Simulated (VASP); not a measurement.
A run of VASP 6.6.1:

The input INCAR:

```
SYSTEM = Ru
PREC = Accurate ; ENCUT = 520
EDIFF = 1E-6 ; ISMEAR = 0
SIGMA = 0.1 ; LREAL = .False.
LASPH = .True. ; NELM = 100
ALGO = Fast ; ISIF = 2
LWAVE = .False. ; LCHARG = .False.
LDIPOL = .True. ; IDIPOL = 3
DIPOL = 0.5 0.5 0.500 ; GGA = PE
IBRION = 2 ; NSW = 80
EDIFFG = -0.02 ; KPAR = 4
```

The input KPOINTS:

```
regular mesh
0
Gamma
  15 15 1
  0 0 0
```

The input POSCAR:

```
Ru
1.0
    2.7199966806      0.0000000000      0.0000000000
   -1.3599983403      2.3555862236      0.0000000000
    0.0000000000      0.0000000000     25.7419270485
Ru
6
Direct
    0.6666666667      0.3333333333      0.2913534789
    0.3333333333      0.6666666667      0.3748120874
    0.6666666667      0.3333333333      0.4582706958
    0.3333333333      0.6666666667      0.5417293042
    0.6666666667      0.3333333333      0.6251879126
    0.3333333333      0.6666666667      0.7086465211
```

Potentials or basis: VASP PAW PBE potentials, release 64 (Ru_pv).

The run is started by

```sh
$ cat potpaw_PBE.64/Ru_pv/POTCAR > POTCAR
$ mpirun -np 4 vasp_std > vasp.out
```

Hardware: 4 MPI ranks on Oxide Virtual Turin-like Processor, on a shared host.

**Question.** How long does it take, and how much memory?

**Answer.** Wall time 11 min on 4 MPI ranks on Oxide Virtual Turin-like Processor, with other jobs on the host, peak memory 0.34 GiB a rank. Counts: scf iterations 101, k points 27, ion steps 9.
